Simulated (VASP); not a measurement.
# Si2MoN4 in VASP: single point with PBE+D4

Aim: the single point of Si2MoN4 with PBE+D4.

Everything below comes from runs of VASP 6.6.1. Logs are shortened: lines on timing, memory, paths and dates and some standing lists are left out, and cuts for length are marked.

### Step 1. The cell of the first run

The cell holds a slab with vacuum, 7 atoms: a = 2.893 Å, b = 2.893 Å, c = 28.532 Å, α = 90.00°, β = 90.00°, γ = 120.00°.

### Step 2. Single point, PBE+D4

INCAR reads:

```
ALGO = Normal
DIPOL = 0.5 0.5 0.608
EDIFF = 1E-6
ENCUT = 520
GGA = PE
GGA_COMPAT = False
IDIPOL = 3
ISIF = 2
ISMEAR = 0
IVDW = 13
LASPH = True
LCHARG = False
LDIPOL = True
LREAL = False
LWAVE = False
NBANDS = 30
NELM = 120
NELMDL = -8
PREC = Accurate
SIGMA = 0.04
```

KPOINTS reads:

```
k-points
0
Gamma
  15 15 1
```

POSCAR reads:

```
Si2MoN4
1.0
    2.8932271096      0.0000000000      0.0000000000
   -1.4466135548      2.5056081758      0.0000000000
    0.0000000000      0.0000000000     28.5319263862
N Si Mo
4 2 1
Direct
    0.6666666667      0.3333333333      0.4857394708
    0.0000000000      1.0000000000      0.5641989489
    0.0000000000      1.0000000000      0.6511705687
    0.6666666667      0.3333333333      0.7299804009
    0.0000000000      1.0000000000      0.5034071516
    0.0000000000      1.0000000000      0.7121308673
    0.3333333333      0.6666666667      0.6078004381
```

Potentials or basis: VASP PAW PBE potentials, release 64 (N, Si, Mo_sv).

Run with:

```sh
> cat potpaw_PBE.64/N/POTCAR potpaw_PBE.64/Si/POTCAR potpaw_PBE.64/Mo_sv/POTCAR > POTCAR
> mpirun -np 1 vasp_std > vasp.out
```

OUTCAR:

```text
EDIFF = 1E-6
   ENCUT = 520
   GGA = PE
   ISIF = 2
   ISMEAR = 0
   IVDW = 13
   LASPH = True
   LREAL = False
   NELM = 120
   NELMDL = -8
   PREC = Accurate

 ion  position               nearest neighbor table
   1  0.667  0.333  0.486-   5 1.74   5 1.74   5 1.74
   2  0.000  0.000  0.564-   5 1.73   7 2.08   7 2.08   7 2.08
   3  0.000  0.000  0.651-   6 1.74   7 2.08   7 2.08   7 2.08
   4  0.667  0.333  0.730-   6 1.75   6 1.75   6 1.75
   5  0.000  0.000  0.503-   2 1.73   1 1.74   1 1.74   1 1.74
   6  0.000  0.000  0.712-   3 1.74   4 1.75   4 1.75   4 1.75
   7  0.333  0.667  0.608-   3 2.08   3 2.08   3 2.08   2 2.08   2 2.08   2 2.08

  LATTYP: Found a hexagonal cell.
 ALAT       =     2.8932271096
 C/A-ratio  =     9.8616269326

  Lattice vectors:

 A1 = (   2.8932271096,   0.0000000000,   0.0000000000)
 A2 = (  -1.4466135548,   2.5056081758,   0.0000000000)
 A3 = (   0.0000000000,   0.0000000000,  28.5319263862)

Analysis of symmetry for initial positions (statically):
=====================================================================
 Subroutine PRICEL returns:
 Original cell was already a primitive cell.

 Routine SETGRP: Setting up the symmetry group for a
 hexagonal supercell.

 Subroutine GETGRP returns: Found  6 space group operations
 (whereof  6 operations were pure point group operations)
 out of a pool of 24 trial point group operations.

The static configuration has the point symmetry C_3v.

Analysis of symmetry for dynamics (positions and initial velocities):
=====================================================================
 Subroutine PRICEL returns:
 Original cell was already a primitive cell.

 Routine SETGRP: Setting up the symmetry group for a
 hexagonal supercell.

 Subroutine GETGRP returns: Found  6 space group operations
 (whereof  6 operations were pure point group operations)
 out of a pool of 24 trial point group operations.

The dynamic configuration has the point symmetry C_3v.

 Subroutine INISYM returns: Found  6 space group operations
 (whereof  6 operations are pure point group operations),
 and found     1 'primitive' translations

----------------------------------------------------------------------------------------

                                     Primitive cell

  volume of cell :     206.8363

  direct lattice vectors                    reciprocal lattice vectors
     2.893227110  0.000000000  0.000000000     0.345634809  0.199552350  0.000000000
    -1.446613555  2.505608176  0.000000000     0.000000000  0.399104700  0.000000000
     0.000000000  0.000000000 28.531926386     0.000000000  0.000000000  0.035048457

  length of vectors
     2.893227110  2.893227110 28.531926386     0.399104700  0.399104700  0.035048457

  position of ions in fractional coordinates (direct lattice)
     0.666666667  0.333333333  0.485739471
     0.000000000  0.000000000  0.564198949
     0.000000000  0.000000000  0.651170569
     0.666666667  0.333333333  0.729980401
     0.000000000  0.000000000  0.503407152
     0.000000000  0.000000000  0.712130867
     0.333333333  0.666666667  0.607800438

  ion indices of the primitive-cell ions
   primitive index   ion index
                 1           1
                 2           2
                 3           3
                 4           4
                 5           5
                 6           6
                 7           7

----------------------------------------------------------------------------------------

 KPOINTS: k-points

Automatic generation of k-mesh.
 Grid dimensions read from file:
 generate k-points for:   15   15    1

 Generating k-lattice:

  Cartesian coordinates                     Fractional coordinates (reciprocal lattice)
     0.023042321  0.013303490  0.000000000     0.066666667  0.000000000  0.000000000
     0.000000000  0.026606980  0.000000000     0.000000000  0.066666667  0.000000000
     0.000000000  0.000000000  0.035048457     0.000000000  0.000000000  1.000000000

  Length of vectors
     0.026606980  0.026606980  0.035048457

  Shift w.r.t. Gamma in fractional coordinates (k-lattice)
     0.000000000  0.000000000  0.000000000

 Subroutine IBZKPT returns following result:
 ===========================================

 Found     27 irreducible k-points:

 Following reciprocal coordinates:
            Coordinates               Weight
  0.000000  0.000000  0.000000      1.000000
  0.066667  0.000000  0.000000      6.000000
  0.133333  0.000000  0.000000      6.000000
  0.200000 -0.000000  0.000000      6.000000
  0.266667  0.000000  0.000000      6.000000
  0.333333  0.000000  0.000000      6.000000
[... 16 lines left out ...]
  0.333333  0.200000  0.000000     12.000000
  0.400000  0.200000  0.000000      6.000000
 [... further k-points ...]
   k-points           NKPTS =     27   k-points in BZ     NKDIM =     27   number of bands    NBANDS=     30
   number of dos      NEDOS =    301   number of ions     NIONS =      7
   total plane-waves  NPLWV = 124416
   dimension x,y,z NGX =    24 NGY =   24 NGZ =  216
   dimension x,y,z NGXF=    48 NGYF=   48 NGZF=  432
   ions per type =               4   2   1
   NGX,Y,Z   is equivalent  to a cutoff of  13.79, 13.79, 12.59 a.u.
   NGXF,Y,Z  is equivalent  to a cutoff of  27.58, 27.58, 25.17 a.u.
 SYSTEM =  unknown system
   PREC   = accura    normal or accurate (medium, high low for compatibility)
   ISTART =      0    job   : 0-new  1-cont  2-samecut
   ICHARG =      2    charge: 1-file 2-atom 10-const
   ISPIN  =      1    spin polarized calculation?
   LNONCOLLINEAR =      F non collinear calculations
   LSORBIT =      F    spin-orbit coupling
   LASPH  =      T    aspherical Exc in radial PAW
   ENCUT  =  520.0 eV  38.22 Ry    6.18 a.u.   5.38  5.38 53.05*2*pi/ulx,y,z
   NELM   =    120;   NELMIN=  2; NELMDL= -8     # of ELM steps
   EDIFF  = 0.1E-05   stopping-criterion for ELM
   LREAL  =      F    real-space projection
   EDIFFG = 0.1E-04   stopping-criterion for IOM
   NSW    =      0    number of steps for IOM
   IBRION =     -1    ionic relax: 0-MD 1-quasi-New 2-CG
   NFREE  =      0    steps in history (QN), initial steepest desc. (CG)
   ISIF   =      2    stress and relaxation
   ISYM   =      2    0-nonsym 1-usesym 2-fastsym
   POTIM  = 0.5000    time-step for ionic-motion
   TEBEG  =    0.0;   TEEND  =   0.0 temperature during run
   PSTRESS=    0.0 pullay stress
   NELECT =      42.0000    total number of electrons
   NUPDOWN=      -1.0000    fix difference up-down
   EMIN   =  10.00;   EMAX   =-10.00  energy-range for DOS
   EFERMI =   0.00;   METHOD = LEGACY
   ISMEAR =     0;   SIGMA  =   0.04  broadening in eV -4-tet -1-fermi 0-gaus
   EFERMI_NEDOS =   21; number of points for ismear=-14 and -15
   IALGO  =     38    algorithm
   IMIX   =      4    mixing-type and parameters
     AMIX     =   0.40;   BMIX     =  1.00
     AMIX_MAG =   1.60;   BMIX_MAG =  1.00
  volume/ion in A,a.u.               =      29.55       199.40
  Fermi-wavevector in a.u.,A,eV,Ry     =   0.962238  1.818365 12.597651  0.925901
  Thomas-Fermi vector in A             =   2.091679
   LORBIT       =      0    0 simple, 1 ext, 2 COOP (PROOUT), +10 PAW based schemes
   GGA     = PE    functional components
   LHFCALC =     F    Hartree Fock is set to
   AEXX    =    0.0000 exact exchange contribution
   IVDW    =    13    specifies the selected vdW correction
   LEPSILON=     F    determine dielectric tensor
   LRPA    =     F    only Hartree local field effects (RPA)
 non-spin polarized calculation
 Gauss-broadening in eV      SIGMA  =   0.04
  energy-cutoff  :      520.00
  volume of cell :      206.84
 maximum number of plane-waves:      5651
 NGX is ok and might be reduce to    24
   NGX = 11   NGY = 11   NGZ =107

 dipolmoment           0.000000      0.000000     -0.000165 electrons x Angstroem

 number of electron      41.9999995 magnetization

 dipolmoment           0.000000      0.000000      0.000533 electrons x Angstroem

 Free energy of the ion-electron system (eV)
  ---------------------------------------------------
  ext. energy  EPLUGINS =         0.00000000
  ---------------------------------------------------
  free energy    TOTEN  =       -61.71591974 eV

  energy without entropy =      -61.71591974  energy(sigma->0) =      -61.71591974

 E-fermi :  -0.1658     XC(G=0):  -4.3910

 val. band max:       -0.4800416925   @ k =   0.0000   0.0000   0.0000
 cond. band min:       1.2853859229   @ k =   0.3333   0.3333   0.0000
 fundamental gap:      1.7654276155
 Fermi energy:        -0.1657652809

 k-point     1 :       0.0000    0.0000    0.0000
  band No.  band energies     occupation
      1     -61.8551      2.00000
      2     -35.9828      2.00000
      3     -35.5544      2.00000
      4     -35.5544      2.00000
      5     -19.3343      2.00000
      6     -19.2298      2.00000
[... 22 lines left out ...]
     29       4.7482      0.00000
     30       5.0700      0.00000

 k-point     2 :       0.0667    0.0000    0.0000
  band No.  band energies     occupation
      1     -61.8497      2.00000
      2     -35.9740      2.00000
      3     -35.5979      2.00000
      4     -35.5636      2.00000
      5     -19.2599      2.00000
      6     -19.1589      2.00000
[... 22 lines left out ...]
     29       4.8881      0.00000
     30       5.1853      0.00000

 k-point     3 :       0.1333    0.0000    0.0000
  band No.  band energies     occupation
      1     -61.8344      2.00000
      2     -35.9493      2.00000
      3     -35.7196      2.00000
      4     -35.5898      2.00000
      5     -19.0402      2.00000
      6     -18.9495      2.00000
[... 682 lines left out ...]
     29       7.2883      0.00000
     30       7.8669      0.00000

 k-point    24 :       0.4000    0.2000    0.0000
  band No.  band energies     occupation
      1     -61.7187      2.00000
      2     -36.3971      2.00000
      3     -35.9736      2.00000
      4     -35.7611      2.00000
      5     -16.4724      2.00000
      6     -16.4539      2.00000
[... 22 lines left out ...]
     29       7.4604      0.00000
     30       7.7098      0.00000

 [... further k-points ...]

------------------------ aborting loop because EDIFF is reached ----------------------------------------

 vacuum level on the upper side and lower side of the slab       (xc-potential included)        -0.118        -0.130

  DFT-D4 for vdW energy calculation

  Edisp (eV):   -2.13094

  FORCE on cell =-STRESS in cart. coord.  units (eV):
  Direction    XX          YY          ZZ          XY          YZ          ZX
  --------------------------------------------------------------------------------------
  -------------------------------------------------------------------------------------
  Total      -0.00070    -0.00070     0.14941     0.00000    -0.00000    -0.00000
  in kB      -0.00545    -0.00545     1.15733     0.00000    -0.00000    -0.00000
  external pressure =        0.38 kB  Pullay stress =        0.00 kB

 VOLUME and BASIS-vectors are now :
 -----------------------------------------------------------------------------
  energy-cutoff  :      520.00
  volume of cell :      206.84
      direct lattice vectors                 reciprocal lattice vectors
     2.893227110  0.000000000  0.000000000     0.345634809  0.199552350  0.000000000
    -1.446613555  2.505608176  0.000000000     0.000000000  0.399104700  0.000000000
     0.000000000  0.000000000 28.531926386     0.000000000  0.000000000  0.035048457

 POSITION                                       TOTAL-FORCE (eV/Angst)
 -----------------------------------------------------------------------------------
      1.44661      0.83520     13.85908         0.000000      0.000000     -0.074012
      0.00000      0.00000     16.09768        -0.000000      0.000000      0.183706
      0.00000      0.00000     18.57915        -0.000000      0.000000      0.082704
      1.44661      0.83520     20.82775         0.000000     -0.000000     -0.016803
      0.00000      0.00000     14.36318         0.000000     -0.000000     -0.041695
      0.00000      0.00000     20.31847         0.000000      0.000000      0.012225
     -0.00000      1.67041     17.34172         0.000000      0.000000     -0.146125
 -----------------------------------------------------------------------------------
    total drift:                                0.000000     -0.000000      0.000355

  FREE ENERGIE OF THE ION-ELECTRON SYSTEM (eV)
  ---------------------------------------------------
  free  energy   TOTEN  =       -63.8468641937 eV

  energy  without entropy=      -63.8468641937  energy(sigma->0) =      -63.84686419

 vacuum level on the upper side and lower side of the slab         4.742         4.729
```

Wall time 4.6 min (1 thread of Intel Xeon 8481C, shared host); peak memory 0.44 GiB.

What came out:

* Free energy: -63.8469 eV
* Largest force: 0.184 eV/Å
* Band gap on the k mesh: 1.77 eV (least direct gap 2.10 eV)
* Dispersion energy per atom: -0.304 eV

Forces on the atoms (eV/Å):
```
N    0.000  0.000 -0.074
N    0.000  0.000  0.184
N    0.000  0.000  0.083
N    0.000  0.000 -0.017
Si   0.000  0.000 -0.042
Si   0.000  0.000  0.012
Mo   0.000  0.000 -0.146
```
